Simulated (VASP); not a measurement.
Cr: single point with r2SCAN

Cr:

```
Cr
1.0
     0.00000    1.74987    1.74987
     1.74987    0.00000    1.74987
     1.74987    1.74987    0.00000
Cr
1
Direct
  0.00000 0.00000 0.00000
```

This cell differs from its parent crystal: volume scaled by 0.92.

- Program: VASP 6.6.1
- Task: single point
- Functional: r2SCAN
- Potentials or basis: VASP PAW PBE potentials, release 64 (Cr_pv)
- Cutoff: 520 eV
- k mesh: 17 × 17 × 17
- Occupations: fermi-dirac, width 0.1 eV
- Spin: no spin polarisation
- Dipole correction: no
- Further INCAR settings: ALGO = Normal; EDIFF = 1e-06; NBANDS = 12

```json
{
 "Pressure": "26.2 GPa",
 "Band gap on the k mesh": "zero (band 6 reaches 14.89 eV, above the bottom of band 7 at 11.21 eV)"
}
```

Levels at points of the mesh, in eV from the Fermi level:
```csv
k point,band 3,band 4,band 5,band 6,band 7,band 8,band 9,band 10
"(0.00, 0.00, 0.00)",-43.80,-8.41,-0.57,-0.57,-0.57,1.72,1.72,3.78
```

Wall time 2.2 min on 1 thread of Intel Xeon 8259CL, with other jobs on the host, peak memory 0.14 GiB.

Caveat: the PAW data sets were made with another functional, which shifts forces and pressure a little; the run has no spin polarisation. Spin polarisation is off, so any magnetic state and its effect on volume and gap are missing.
